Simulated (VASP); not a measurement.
# Nb3C5 (I4/mmm) in VASP: single point with PBE

Aim: the single point of Nb3C5 with PBE.

Everything below comes from runs of VASP 6.6.1. Logs are shortened: lines on timing, memory, paths and dates and some standing lists are left out, and cuts for length are marked.

**1. The cell of the first run**

It takes space group I4/mmm (No. 139, tetragonal). Conventional cell: a = 3.240 Å, b = 3.240 Å, c = 15.964 Å, α = 90.00°, β = 90.00°, γ = 90.00°. Within 2.9 Å of Nb (site symmetry 4/mmm) lie 6 C at 2.20 to 2.29 Å. Nb (site symmetry 4mm) has 10 C at 2.16 to 2.64 Å within 2.9 Å. C (site symmetry 4mm) has 1 C at 1.37 Å within 1.8 Å. Within 1.8 Å of C (site symmetry 4mm) lie 1 C at 1.37 Å. Within 3.0 Å of C (site symmetry 4/mmm) lie 6 Nb at 2.26 to 2.29 Å.

**2. Single point, PBE**

Input file INCAR:

```
PREC     = Accurate       # precision mode
ENCUT    = 1300           # plane-wave cutoff, eV
EDIFF    = 1E-6           # SCF threshold, eV
ISMEAR   = 0              # smearing method
SIGMA    = 0.2            # smearing width, eV
LREAL    = F              # projectors in reciprocal space
LASPH    = T              # aspherical terms in the spheres
NELM     = 120            # most SCF steps
ALGO     = Normal         # electronic algorithm
ISIF     = 2              # what is computed and relaxed
LWAVE    = F              # write WAVECAR
LCHARG   = F              # write CHGCAR
GGA      = PE             # functional
NBANDS   = 40             # bands
GGA_COMPAT= F
```

Input file KPOINTS:

```
Automatic mesh
0
Gamma
  6 6 6
```

Input file POSCAR:

```
Nb3C5
1.0
   -1.6202358900      1.6202358900      7.9818792226
    1.6202358900     -1.6202358900      7.9818792226
    1.6202358900      1.6202358900     -7.9818792226
Nb C
3 5
Direct
    0.0000000000      0.0000000000      0.0000000000
    0.6413469062      0.6413469062      0.0000000000
    0.3586530938      0.3586530938      0.0000000000
    0.1377489912      0.1377489912      0.0000000000
    0.2235710647      0.2235710647      0.0000000000
    0.8622510088      0.8622510088      0.0000000000
    0.7764289353      0.7764289353      0.0000000000
    0.5000000000      0.5000000000      0.0000000000
```

Potentials or basis: VASP PAW PBE potentials, release 64 (Nb_sv, C_h).

Launch:

```
> cat potpaw_PBE.64/Nb_sv/POTCAR potpaw_PBE.64/C_h/POTCAR > POTCAR
> mpirun -np 1 vasp_std > vasp.out
```

OUTCAR:

```text
PREC = Accurate
   ENCUT = 1300
   EDIFF = 1E-6
   ISMEAR = 0
   LREAL = F
   LASPH = T
   NELM = 120
   ISIF = 2
   GGA = PE

 ion  position               nearest neighbor table
   1  0.000  0.000  0.000-   4 2.20   6 2.20
   2  0.641  0.641  0.000-   7 2.16   8 2.26
   3  0.359  0.359  0.000-   5 2.16   8 2.26
   4  0.138  0.138  0.000-   5 1.37   1 2.20
   5  0.224  0.224  0.000-   4 1.37   3 2.16
   6  0.862  0.862  0.000-   7 1.37   1 2.20
   7  0.776  0.776  0.000-   6 1.37   2 2.16
   8  0.500  0.500  0.000-   2 2.26   3 2.26

  LATTYP: Found a body centered tetragonal cell.
 ALAT       =     3.2404717800
 C/A-ratio  =     4.9263686059

  Lattice vectors:

 A1 = (  -1.6202358900,   1.6202358900,   7.9818792226)
 A2 = (   1.6202358900,  -1.6202358900,   7.9818792226)
 A3 = (   1.6202358900,   1.6202358900,  -7.9818792226)

Analysis of symmetry for initial positions (statically):
=====================================================================
 Subroutine PRICEL returns:
 Original cell was already a primitive cell.

 Routine SETGRP: Setting up the symmetry group for a
 body centered tetragonal supercell.

 Subroutine GETGRP returns: Found 16 space group operations
 (whereof 16 operations were pure point group operations)
 out of a pool of 16 trial point group operations.

The static configuration has the point symmetry D_4h.

Analysis of symmetry for dynamics (positions and initial velocities):
=====================================================================
 Subroutine PRICEL returns:
 Original cell was already a primitive cell.

 Routine SETGRP: Setting up the symmetry group for a
 body centered tetragonal supercell.

 Subroutine GETGRP returns: Found 16 space group operations
 (whereof 16 operations were pure point group operations)
 out of a pool of 16 trial point group operations.

The dynamic configuration has the point symmetry D_4h.

 Subroutine INISYM returns: Found 16 space group operations
 (whereof 16 operations are pure point group operations),
 and found     1 'primitive' translations

----------------------------------------------------------------------------------------

                                     Primitive cell

[... 103 lines left out ...]
   LREAL  =      F    real-space projection
   EDIFFG = 0.1E-04   stopping-criterion for IOM
   NSW    =      0    number of steps for IOM
   IBRION =     -1    ionic relax: 0-MD 1-quasi-New 2-CG
   NFREE  =      0    steps in history (QN), initial steepest desc. (CG)
   ISIF   =      2    stress and relaxation
   ISYM   =      2    0-nonsym 1-usesym 2-fastsym
   POTIM  = 0.5000    time-step for ionic-motion
   TEBEG  =    0.0;   TEEND  =   0.0 temperature during run
   PSTRESS=    0.0 pullay stress
   NELECT =      59.0000    total number of electrons
   NUPDOWN=      -1.0000    fix difference up-down
   EMIN   =  10.00;   EMAX   =-10.00  energy-range for DOS
   EFERMI =   0.00;   METHOD = LEGACY
   ISMEAR =     0;   SIGMA  =   0.20  broadening in eV -4-tet -1-fermi 0-gaus
   EFERMI_NEDOS =   21; number of points for ismear=-14 and -15
   IALGO  =     38    algorithm
   IMIX   =      4    mixing-type and parameters
     AMIX     =   0.40;   BMIX     =  1.00
     AMIX_MAG =   1.60;   BMIX_MAG =  1.00
  volume/ion in A,a.u.               =      10.48        70.70
  Fermi-wavevector in a.u.,A,eV,Ry     =   1.456303  2.752013 28.855470  2.120817
  Thomas-Fermi vector in A             =   2.573237
   LORBIT       =      0    0 simple, 1 ext, 2 COOP (PROOUT), +10 PAW based schemes
   GGA     = PE    functional components
   LHFCALC =     F    Hartree Fock is set to
   AEXX    =    0.0000 exact exchange contribution
   IVDW    =     0    specifies the selected vdW correction
   LEPSILON=     F    determine dielectric tensor
   LRPA    =     F    only Hartree local field effects (RPA)
 non-spin polarized calculation
 Gauss-broadening in eV      SIGMA  =   0.20
  energy-cutoff  :     1300.00
  volume of cell :       83.81
 maximum number of plane-waves:      8983
 NGX is ok and might be reduce to    98
   NGX = 49   NGY = 49   NGZ = 49

 number of electron      59.0000000 magnetization

 Free energy of the ion-electron system (eV)
  ---------------------------------------------------
  ext. energy  EPLUGINS =         0.00000000
  ---------------------------------------------------
  free energy    TOTEN  =       -74.96417424 eV

  energy without entropy =      -74.90125347  energy(sigma->0) =      -74.93271386

 E-fermi :  11.8111     XC(G=0): -12.7907

 val. band max:       11.7374300096   @ k =  -0.1667   0.3333   0.1667
 cond. band min:      11.8156551678   @ k =  -0.1667   0.5000   0.1667
 fundamental gap:      0.0782251582
 Fermi energy:        11.8110938429

 k-point     1 :       0.0000    0.0000    0.0000
  band No.  band energies     occupation
      1     -44.1237      2.00000
      2     -44.0628      2.00000
      3     -44.0377      2.00000
      4     -20.4465      2.00000
      5     -20.1307      2.00000
      6     -20.1299      2.00000
[... 1021 lines left out ...]
     39      15.2072      0.00000
     40      15.6293      0.00000

 [... further k-points ...]

------------------------ aborting loop because EDIFF is reached ----------------------------------------

  FORCE on cell =-STRESS in cart. coord.  units (eV):
  Direction    XX          YY          ZZ          XY          YZ          ZX
  --------------------------------------------------------------------------------------
  -------------------------------------------------------------------------------------
  Total       -0.4323752     -0.4323752     -0.6220551      0.0000000     -0.0000000      0.0000000
  in kB       -8.2651308     -8.2651308    -11.8909850      0.0000000     -0.0000000      0.0000000
  external PRESSURE =      -9.4737489 kB  Pullay stress =       0.0000000 kB

 VOLUME and BASIS-vectors are now :
 -----------------------------------------------------------------------------
  energy-cutoff  :     1300.00
  volume of cell :       83.81
      direct lattice vectors                 reciprocal lattice vectors
    -1.620235890  1.620235890  7.981879223     0.000000000  0.308597040  0.062641890
     1.620235890 -1.620235890  7.981879223     0.308597040  0.000000000  0.062641890
     1.620235890  1.620235890 -7.981879223     0.308597040  0.308597040  0.000000000

 POSITION                                       TOTAL-FORCE (eV/Angst)
 -----------------------------------------------------------------------------------
      0.00000      0.00000      0.00000         0.000000      0.000000      0.000000
      0.00000      0.00000     10.23831         0.000000      0.000000      0.002389
      0.00000      0.00000      5.72545         0.000000      0.000000     -0.002389
      0.00000      0.00000      2.19899        -0.000000     -0.000000      0.064881
      0.00000      0.00000      3.56903         0.000000      0.000000     -0.001744
      0.00000      0.00000     13.76477         0.000000      0.000000     -0.064881
      0.00000      0.00000     12.39472         0.000000      0.000000      0.001744
      0.00000      0.00000      7.98188         0.000000      0.000000      0.000000
 -----------------------------------------------------------------------------------
    total drift:                               -0.000000     -0.000000      0.000000

  FREE ENERGIE OF THE ION-ELECTRON SYSTEM (eV)
  ---------------------------------------------------
  free  energy   TOTEN  =       -74.9641742378 eV

  energy  without entropy=      -74.9012534732  energy(sigma->0) =      -74.93271386
```

stdout:

```text
POSCAR found type information on POSCAR NbC
 POSCAR found :  2 types and       8 ions
 scaLAPACK will be used
 LDA part: xc-table for (Slater+PW92), standard interpolation
 POSCAR, INCAR and KPOINTS ok, starting setup
 FFT: planning ... GRIDC
 FFT: planning ... GRID_SOFT
 FFT: planning ... GRID
 WAVECAR not read
 entering main loop
```

Run time: 59 min. Hardware: 1 thread of Intel Xeon Platinum 8259CL at 2.50GHz (Skylake/Cascade Lake), shared host; peak memory 1.6 GiB.

What came out:

| Quantity | Value |
| --- | --- |
| Free energy | -74.9642 eV |
| Pressure | -0.9 GPa |
| Largest force | 0.065 eV/Å |
| Band gap on the k mesh | zero (an odd number of electrons rules out a gap without spin polarisation) |

Forces in eV/Å, atoms in the order of the input:
```
Nb   0.000  0.000  0.000
Nb   0.000  0.000  0.002
Nb   0.000  0.000 -0.002
C    0.000  0.000  0.065
C    0.000  0.000 -0.002
C    0.000  0.000 -0.065
C    0.000  0.000  0.002
C    0.000  0.000  0.000
```

Caveat: an odd number of electrons without spin polarisation forces a metal; a magnetic or distorted state may lie lower.

The gap in the log of VASP goes by the Fermi energy; the results here count the filled bands.